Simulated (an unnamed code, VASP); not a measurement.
**Two plane-wave programs on TaTiAlWC4**

```
C Al Ti Ta W
1.0
    -4.36405    4.36405    0.00000
    -4.36405    0.00000    4.36405
     0.00000    4.36405    4.36405
C Al Ti Ta W
8 2 2 2 2
Direct
  0.75556 0.74535 0.74776
  0.25348 0.74933 0.75603
  0.75004 0.25487 0.74831
  0.74890 0.75759 0.25036
  0.25271 0.25128 0.75168
  0.25112 0.76024 0.24084
  0.74842 0.25450 0.24901
  0.25300 0.25244 0.24757
  0.99919 0.99599 0.50234
  0.50069 0.49677 0.49912
  0.50238 0.49777 0.99896
  0.99717 0.50195 0.50597
  0.50561 0.00050 0.99547
  0.50311 0.00469 0.49474
  0.99577 0.00252 0.99970
  0.99860 0.50918 0.99698
```

Alike in both runs: task relaxation of cell and atoms; functional PBE; k mesh 3 × 3 × 3; occupations gaussian, width 0.1 eV; no spin polarisation.

```csv
,VASP,unnamed code
version,VASP 6.6.1,unnamed code
potentials or method,"VASP PAW PBE potentials, release 64 (C, Al, Ti_sv, Ta_pv, W_sv)","scalar-relativistic, plane waves, PAW"
plane-wave cutoff (eV),600,420
valence electrons in the cell,112,116
```

The unnamed code gave:

* gap on the k mesh at the Fermi level, each at its own relaxed structure (eV): none
* relaxed volume (Å³/atom): 10.36
* relaxed length of the cell vector where the two differ most in proportion (Å): 6.150

Question: Which values does VASP return?

Answer: gap on the k mesh at the Fermi level, each at its own relaxed structure (eV): none; relaxed volume (Å³/atom): 10.37; relaxed length of the cell vector where the two differ most in proportion (Å): 6.153.

A gap of «none» marks a metal or a gap that the smearing closes. VASP's potentials hold 112 valence electrons a cell and the unnamed code's 116, so a difference there can come from the potentials and not from the codes.

The k mesh is coarse, so the values compare programs but aren't converged. Neither program's run includes spin-orbit coupling.

Cost of the runs:

|  | VASP | unnamed code |
| --- | --- | --- |
| wall time | not given | 16 s |
| run on | 1 core | 4 threads |
| processor | Intel Xeon 8259CL | Intel Xeon 6975P-C (Granite Rapids) |
| launch command | `mpirun -np 1 vasp_std > vasp.out` | `dft run input.yaml --threads 4 --pin off --max-ram 9216MiB --backend cpu --events-out ev --progress --plain --runs-dir out` |

Each time is that of a single run on a host shared with other jobs, which can slow it. The unnamed code's time covers its whole relaxation, of 6 steps. The unnamed code was a development build. These times show the scale of the cost.
